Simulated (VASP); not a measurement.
# FeO (Fm-3m) in VASP: single point with PBEsol+U

Aim: the single point of FeO with PBEsol+U.

Everything below comes from runs of VASP 6.6.1. Logs are shortened: lines on timing, memory, paths and dates and some standing lists are left out, and cuts for length are marked.

## (1) The cell of the first run

It takes space group Fm-3m (No. 225, cubic). The conventional cell has a = 4.311 Å, b = 4.311 Å, c = 4.311 Å, α = 90.00°, β = 90.00°, γ = 90.00°. Fe (site symmetry m-3m) has 6 O at 2.16 Å within 2.9 Å. Within 2.9 Å of O (site symmetry m-3m) lie 6 Fe at 2.16 Å.

## (2) Single point, PBEsol+U

File INCAR:

```
SYSTEM = FeO
PREC = Accurate
ENCUT = 600
EDIFF = 1E-6
ISMEAR = 0
SIGMA = 0.05
LREAL = .FALSE.
LASPH = .TRUE.
NELM = 200
ALGO = Normal
ISIF = 2
LWAVE = .FALSE.
LCHARG = .FALSE.
LMAXMIX = 4
LDAU = .TRUE.
LDAUTYPE = 2
LDAUL = 2 -1
LDAUU = 7 0
LDAUJ = 0 0
LDAUPRINT = 1
GGA = PS
NBANDS = 14
GGA_COMPAT = .FALSE.
```

File KPOINTS:

```
Automatic mesh
0
G
  8 8 8
  0 0 0
```

File POSCAR:

```
FeO
1.0
    0.0000000000      2.1554001600      2.1554001600
    2.1554001600      0.0000000000      2.1554001600
    2.1554001600      2.1554001600      0.0000000000
Fe O
1 1
Direct
    0.0000000000      0.0000000000      0.0000000000
    0.5000000000      0.5000000000      0.5000000000
```

Potentials or basis: VASP PAW PBE potentials, release 64 (Fe, O).

On the command line:

```bash
> cat potpaw_PBE.64/Fe/POTCAR potpaw_PBE.64/O/POTCAR > POTCAR
> mpirun -np 1 vasp_std > vasp.out
```

OUTCAR:

```text
SYSTEM = FeO
   PREC = Accurate
   ENCUT = 600
   EDIFF = 1E-6
   ISMEAR = 0
   LREAL = .FALSE.
   LASPH = .TRUE.
   NELM = 200
   ISIF = 2
   GGA = PS

 ion  position               nearest neighbor table
   1  0.000  0.000  0.000-   2 2.16   2 2.16   2 2.16   2 2.16   2 2.16   2 2.16
   2  0.500  0.500  0.500-   1 2.16   1 2.16   1 2.16   1 2.16   1 2.16   1 2.16

  LATTYP: Found a face centered cubic cell.
 ALAT       =     4.3108003200

  Lattice vectors:

 A1 = (   0.0000000000,   2.1554001600,   2.1554001600)
 A2 = (   2.1554001600,   0.0000000000,   2.1554001600)
 A3 = (   2.1554001600,   2.1554001600,   0.0000000000)

Analysis of symmetry for initial positions (statically):
=====================================================================
 Subroutine PRICEL returns:
 Original cell was already a primitive cell.

 Routine SETGRP: Setting up the symmetry group for a
 face centered cubic supercell.

 Subroutine GETGRP returns: Found 48 space group operations
 (whereof 48 operations were pure point group operations)
 out of a pool of 48 trial point group operations.

The static configuration has the point symmetry O_h .

Analysis of symmetry for dynamics (positions and initial velocities):
=====================================================================
 Subroutine PRICEL returns:
 Original cell was already a primitive cell.

 Routine SETGRP: Setting up the symmetry group for a
 face centered cubic supercell.

 Subroutine GETGRP returns: Found 48 space group operations
 (whereof 48 operations were pure point group operations)
 out of a pool of 48 trial point group operations.

The dynamic configuration has the point symmetry O_h .

 Subroutine INISYM returns: Found 48 space group operations
 (whereof 48 operations are pure point group operations),
 and found     1 'primitive' translations

----------------------------------------------------------------------------------------

                                     Primitive cell

  volume of cell :      20.0269

  direct lattice vectors                    reciprocal lattice vectors
     0.000000000  2.155400160  2.155400160    -0.231975486  0.231975486  0.231975486
     2.155400160  0.000000000  2.155400160     0.231975486 -0.231975486  0.231975486
     2.155400160  2.155400160  0.000000000     0.231975486  0.231975486 -0.231975486

  length of vectors
     3.048196139  3.048196139  3.048196139     0.401793328  0.401793328  0.401793328

  position of ions in fractional coordinates (direct lattice)
     0.000000000  0.000000000  0.000000000
     0.500000000  0.500000000  0.500000000

  ion indices of the primitive-cell ions
   primitive index   ion index
                 1           1
                 2           2

----------------------------------------------------------------------------------------

 KPOINTS: Automatic mesh

Automatic generation of k-mesh.
 Grid dimensions read from file:
 generate k-points for:    8    8    8

 Generating k-lattice:

  Cartesian coordinates                     Fractional coordinates (reciprocal lattice)
    -0.028996936  0.028996936  0.028996936     0.125000000  0.000000000  0.000000000
     0.028996936 -0.028996936  0.028996936     0.000000000  0.125000000  0.000000000
     0.028996936  0.028996936 -0.028996936     0.000000000  0.000000000  0.125000000

  Length of vectors
     0.050224166  0.050224166  0.050224166

  Shift w.r.t. Gamma in fractional coordinates (k-lattice)
     0.000000000  0.000000000  0.000000000

 Subroutine IBZKPT returns following result:
 ===========================================

 Found     29 irreducible k-points:

[... 38 lines left out ...]
   ICHARG =      2    charge: 1-file 2-atom 10-const
   ISPIN  =      1    spin polarized calculation?
   LNONCOLLINEAR =      F non collinear calculations
   LSORBIT =      F    spin-orbit coupling
   LASPH  =      T    aspherical Exc in radial PAW
   ENCUT  =  600.0 eV  44.10 Ry    6.64 a.u.   6.09  6.09  6.09*2*pi/ulx,y,z
   NELM   =    200;   NELMIN=  2; NELMDL= -5     # of ELM steps
   EDIFF  = 0.1E-05   stopping-criterion for ELM
   LREAL  =      F    real-space projection
   EDIFFG = 0.1E-04   stopping-criterion for IOM
   NSW    =      0    number of steps for IOM
   IBRION =     -1    ionic relax: 0-MD 1-quasi-New 2-CG
   NFREE  =      0    steps in history (QN), initial steepest desc. (CG)
   ISIF   =      2    stress and relaxation
   ISYM   =      2    0-nonsym 1-usesym 2-fastsym
   POTIM  = 0.5000    time-step for ionic-motion
   TEBEG  =    0.0;   TEEND  =   0.0 temperature during run
   PSTRESS=    0.0 pullay stress
   NELECT =      14.0000    total number of electrons
   NUPDOWN=      -1.0000    fix difference up-down
   EMIN   =  10.00;   EMAX   =-10.00  energy-range for DOS
   EFERMI =   0.00;   METHOD = LEGACY
   ISMEAR =     0;   SIGMA  =   0.05  broadening in eV -4-tet -1-fermi 0-gaus
   EFERMI_NEDOS =   21; number of points for ismear=-14 and -15
   IALGO  =     38    algorithm
   IMIX   =      4    mixing-type and parameters
     AMIX     =   0.40;   BMIX     =  1.00
     AMIX_MAG =   1.60;   BMIX_MAG =  1.00
  volume/ion in A,a.u.               =      10.01        67.57
  Fermi-wavevector in a.u.,A,eV,Ry     =   1.452935  2.745650 28.722183  2.111021
  Thomas-Fermi vector in A             =   2.570260
   LORBIT       =      0    0 simple, 1 ext, 2 COOP (PROOUT), +10 PAW based schemes
 LDA+U is selected, type is set to LDAUTYPE =  2
   angular momentum for each species LDAUL =     2   -1
   U (eV)           for each species LDAUU =   7.0  0.0
   J (eV)           for each species LDAUJ =   0.0  0.0
   GGA     = PS    functional components
   LHFCALC =     F    Hartree Fock is set to
   AEXX    =    0.0000 exact exchange contribution
   IVDW    =     0    specifies the selected vdW correction
   LEPSILON=     F    determine dielectric tensor
   LRPA    =     F    only Hartree local field effects (RPA)
 non-spin polarized calculation
 Gauss-broadening in eV      SIGMA  =   0.05
  energy-cutoff  :      600.00
  volume of cell :       20.03
 maximum number of plane-waves:       692
   NGX = 13   NGY = 13   NGZ = 13

atom =   1  type =  1  l = 2

 onsite density matrix

spin component  1

  0.9765  0.0000  0.0000  0.0000  0.0000
  0.0000  0.9765  0.0000 -0.0000 -0.0000
  0.0000  0.0000  0.1127  0.0000 -0.0000
  0.0000 -0.0000  0.0000  0.9765 -0.0000
  0.0000 -0.0000 -0.0000 -0.0000  0.1127

spin component  2

  0.9765  0.0000  0.0000  0.0000  0.0000
  0.0000  0.9765  0.0000 -0.0000 -0.0000
  0.0000  0.0000  0.1127  0.0000 -0.0000
  0.0000 -0.0000  0.0000  0.9765 -0.0000
  0.0000 -0.0000 -0.0000 -0.0000  0.1127

 occupancies and eigenvectors

  o =  0.1127  v =  0.0000 -0.0000  0.0240  0.0000  0.9997  0.0000  0.0000  0.0000  0.0000  0.0000      0.0000  0.0000  0.0000  0.0000  0.0000  0.0000  0.0000  0.0000  0.0000  0.0000
  o =  0.1127  v =  0.0000  0.0000  0.0000  0.0000  0.0000  0.0000 -0.0000  0.0240  0.0000  0.9997      0.0000  0.0000  0.0000  0.0000  0.0000  0.0000  0.0000  0.0000  0.0000  0.0000
  o =  0.1127  v =  0.0000 -0.0000 -0.9997 -0.0000  0.0240  0.0000  0.0000  0.0000  0.0000  0.0000      0.0000  0.0000  0.0000  0.0000  0.0000  0.0000  0.0000  0.0000  0.0000  0.0000
  o =  0.1127  v =  0.0000  0.0000  0.0000  0.0000  0.0000  0.0000 -0.0000 -0.9997 -0.0000  0.0240      0.0000  0.0000  0.0000  0.0000  0.0000  0.0000  0.0000  0.0000  0.0000  0.0000
  o =  0.9765  v =  0.0000  0.9971 -0.0000 -0.0764  0.0000  0.0000  0.0000  0.0000  0.0000  0.0000      0.0000  0.0000  0.0000  0.0000  0.0000  0.0000  0.0000  0.0000  0.0000  0.0000
  o =  0.9765  v =  0.0000  0.0000  0.0000  0.0000  0.0000  0.0000  0.9971 -0.0000 -0.0764  0.0000      0.0000  0.0000  0.0000  0.0000  0.0000  0.0000  0.0000  0.0000  0.0000  0.0000
  o =  0.9765  v =  0.0000  0.0000  0.0000  0.0000  0.0000  0.0000 -0.0764 -0.0000 -0.9971  0.0000      0.0000  0.0000  0.0000  0.0000  0.0000  0.0000  0.0000  0.0000  0.0000  0.0000
  o =  0.9765  v =  0.0000 -0.0764 -0.0000 -0.9971  0.0000  0.0000  0.0000  0.0000  0.0000  0.0000      0.0000  0.0000  0.0000  0.0000  0.0000  0.0000  0.0000  0.0000  0.0000  0.0000
  o =  0.9765  v =  0.0000  0.0000  0.0000  0.0000  0.0000  1.0000  0.0000  0.0000  0.0000  0.0000      0.0000  0.0000  0.0000  0.0000  0.0000  0.0000  0.0000  0.0000  0.0000  0.0000
  o =  0.9765  v =  1.0000  0.0000  0.0000  0.0000  0.0000  0.0000  0.0000  0.0000  0.0000  0.0000      0.0000  0.0000  0.0000  0.0000  0.0000  0.0000  0.0000  0.0000  0.0000  0.0000

 number of electron      13.9999998 magnetization

 Free energy of the ion-electron system (eV)
  ---------------------------------------------------
  ext. energy  EPLUGINS =         0.00000000
  ---------------------------------------------------
  free energy    TOTEN  =       -11.40963646 eV

  energy without entropy =      -11.40963646  energy(sigma->0) =      -11.40963646

 E-fermi :   2.8418     XC(G=0): -12.3950

 val. band max:        2.6108352511   @ k =  -0.2500   0.2500   0.0000
 cond. band min:       6.4516247179   @ k =   0.0000   0.0000   0.0000
 fundamental gap:      3.8407894668
 Fermi energy:         2.8418374557

 k-point     1 :       0.0000    0.0000    0.0000
  band No.  band energies     occupation
      1     -14.6001      2.00000
      2       0.6055      2.00000
      3       0.6060      2.00000
      4       0.6062      2.00000
      5       2.2298      2.00000
      6       2.2298      2.00000
      7       2.2298      2.00000
      8       6.4516      0.00000
      9       6.5699      0.00000
     10       6.5707      0.00000
     11      20.9282      0.00000
     12      20.9283      0.00000
     13      20.9284      0.00000
     14      21.5214      0.00000
[... 377 lines left out ...]
      1     -13.3395      2.00000
      2      -2.3375      2.00000
      3      -0.5493      2.00000
      4       0.4179      2.00000
      5       1.7260      2.00000
      6       1.9902      2.00000
      7       2.2582      2.00000
      8       7.8038      0.00000
      9       8.4126      0.00000
     10      12.4776      0.00000
     11      14.3339      0.00000
     12      16.1876      0.00000
     13      19.4226      0.00000
     14      24.6570      0.00000

 [... further k-points ...]
[... 5 lines left out ...]
  --------------------------------------------------------------------------------------
  -------------------------------------------------------------------------------------
  Total       -2.9500509     -2.9500509     -2.9500509      0.0000000     -0.0000000      0.0000000
  in kB     -236.0078013   -236.0078013   -236.0078013      0.0000000     -0.0000000      0.0000000
  external PRESSURE =    -236.0078013 kB  Pullay stress =       0.0000000 kB

 VOLUME and BASIS-vectors are now :
 -----------------------------------------------------------------------------
  energy-cutoff  :      600.00
  volume of cell :       20.03
      direct lattice vectors                 reciprocal lattice vectors
     0.000000000  2.155400160  2.155400160    -0.231975486  0.231975486  0.231975486
     2.155400160  0.000000000  2.155400160     0.231975486 -0.231975486  0.231975486
     2.155400160  2.155400160  0.000000000     0.231975486  0.231975486 -0.231975486

 POSITION                                       TOTAL-FORCE (eV/Angst)
 -----------------------------------------------------------------------------------
      0.00000      0.00000      0.00000         0.000000      0.000000      0.000000
      2.15540      2.15540      2.15540        -0.000000     -0.000000     -0.000000
 -----------------------------------------------------------------------------------
    total drift:                                0.000000     -0.000000     -0.000000

  FREE ENERGIE OF THE ION-ELECTRON SYSTEM (eV)
  ---------------------------------------------------
  free  energy   TOTEN  =       -11.4096364629 eV

  energy  without entropy=      -11.4096364629  energy(sigma->0) =      -11.40963646
```

Run time: 5.8 s. Hardware: 1 thread of Intel Xeon 8481C, shared host; peak memory 0.14 GiB.

Results:

| Quantity | Value |
| --- | --- |
| Free energy | -11.4096 eV |
| Pressure | -23.6 GPa |
| Band gap on the k mesh | 3.84 eV (least direct gap 4.21 eV) |

Levels at points of the mesh, in eV from the valence-band top:
```csv
k point,band 4,band 5,band 6,band 7,band 8,band 9,band 10,band 11
"(0.00, 0.00, 0.00)",-2.00,-0.38,-0.38,-0.38,3.84,3.96,3.96,18.32
"(0.50, 0.00, 0.00)",-2.50,-0.51,-0.51,-0.23,6.17,6.17,7.70,12.03
"(0.50, 0.50, 0.00)",-1.53,-1.53,-0.91,-0.91,4.46,4.79,9.29,12.32
```

Eigenvalues of the final occupation matrices:
```
    site  spin  trace               eigenvalues
site 1 d     1   3.15  0.11 0.11 0.98 0.98 0.98
site 1 d     2   3.15  0.11 0.11 0.98 0.98 0.98
```

Caveat: the cell stands under tension; the PAW data sets were made with another functional, which shifts forces and pressure a little; the run has no spin polarisation. A k mesh can miss the band edges.
